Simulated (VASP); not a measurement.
BeBr2:

```
CELL_PARAMETERS angstrom
0.00000 3.23828 3.05046
3.23828 0.00000 3.05046
3.23828 3.23828 0.00000
ATOMIC_POSITIONS crystal
Be 0.00000 0.00000 0.00000
Br 0.25000 0.25000 0.25000
Br 0.75000 0.75000 0.75000
```

This cell differs from its parent crystal: uniaxial z strain -5.8%.

Base run:

- Program: VASP 6.6.1
- Functional: r2SCAN
- Potentials or basis: VASP PAW PBE potentials, release 64 (Be, Br)
- Cutoff: 520 eV
- k mesh: 8 × 8 × 8
- Occupations: fermi-dirac, width 0.02 eV
- Spin: no spin polarisation

Its results: band gap on the k mesh 0.38 eV; pressure 3.9 GPa.

Problem. The run is repeated on the same cell with these changes: functional from r2SCAN to PBE. What comes out?

Solution. Band gap on the k mesh zero (bands 8 and 9 overlap by 0.14 eV); pressure 3.9 GPa.

Caveats: the structure was generated, so it needn't be the stable form of BeBr2; semilocal functionals underestimate gaps, and a narrow one can read as zero; the stress differs along the axes, from -1 to 13 GPa (at least some runs); the PAW data sets were made with another functional, which shifts forces and pressure a little (at least some runs); the stress differs along the axes, from -0 to 13 GPa (at least some runs).

A k mesh can miss the band edges.

Wall-clock times with 3 atoms in the input: PBE single point, 35 s; r2SCAN single point, 3.2 min. They ran on one MPI rank of AMD EPYC 9R45 (Zen 5). Launch command: `mpirun -np 1 vasp_std > vasp.out`. Each time covers all that its run computed. The hosts were shared with other jobs.
